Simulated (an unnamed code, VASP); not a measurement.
**One calculation of Ru2C, two programs**

```
Ru C
1.0
     4.06801    0.00000    0.00000
    -2.03400    3.52300    0.00000
     0.00000    0.00000    2.64007
Ru C
2 1
Direct
  0.33333 0.66667 0.50000
  0.66667 0.33333 0.50000
  0.00000 0.00000 0.00000
```

Change from the starting cell: species swapped into the YGa2 type (P6/mmm, No. 191).

Alike in both runs: functional PBE; k mesh 6 × 6 × 6; occupations gaussian, width 0.2 eV; no spin polarisation.

The unnamed code relaxed the structure, and its values are those at the end. VASP's run is a single point on that final structure, the one shown.

|  | VASP | unnamed code |
| --- | --- | --- |
| version | VASP 6.6.1 | unnamed code |
| potentials or method | VASP PAW PBE potentials, release 64 (Ru_pv, C) | scalar-relativistic, plane waves, PAW |
| plane-wave cutoff (eV) | 600 | 420 |
| valence electrons in the cell | 32 | 36 |

The unnamed code gave:

- gap on the k mesh at the Fermi level (eV): none
- pressure (GPa): 0.1

Problem. Estimate VASP's values.

Solution. gap on the k mesh at the Fermi level (eV): none; pressure (GPa): 0.4.

A gap of «none» marks a metal or a gap that the smearing closes. With one functional, cell and mesh, what is left measures potentials, basis and numerics. VASP's potentials hold 32 valence electrons a cell and the unnamed code's 36, so a difference there can come from the potentials and not from the codes.

The k mesh is coarse, so the values compare programs but aren't converged.

How long it took:

|  | unnamed code | VASP |
| --- | --- | --- |
| wall time | 30 s | not given |
| run on | 1 thread | 1 core |
| processor | Intel Xeon Platinum 8259CL (Skylake/Cascade Lake) | Intel Xeon 8259CL |
| launch command | `dft run input.yaml --threads 1 --pin off --max-ram 2560MiB --backend cpu --events-out ev --progress --plain --runs-dir out` | `mpirun -np 1 vasp_std > vasp.out` |

Each time is that of a single run on a shared host, so it is rough. The unnamed code's time covers its whole relaxation, of 12 steps. The unnamed code was a development build. These times show the scale of the cost.
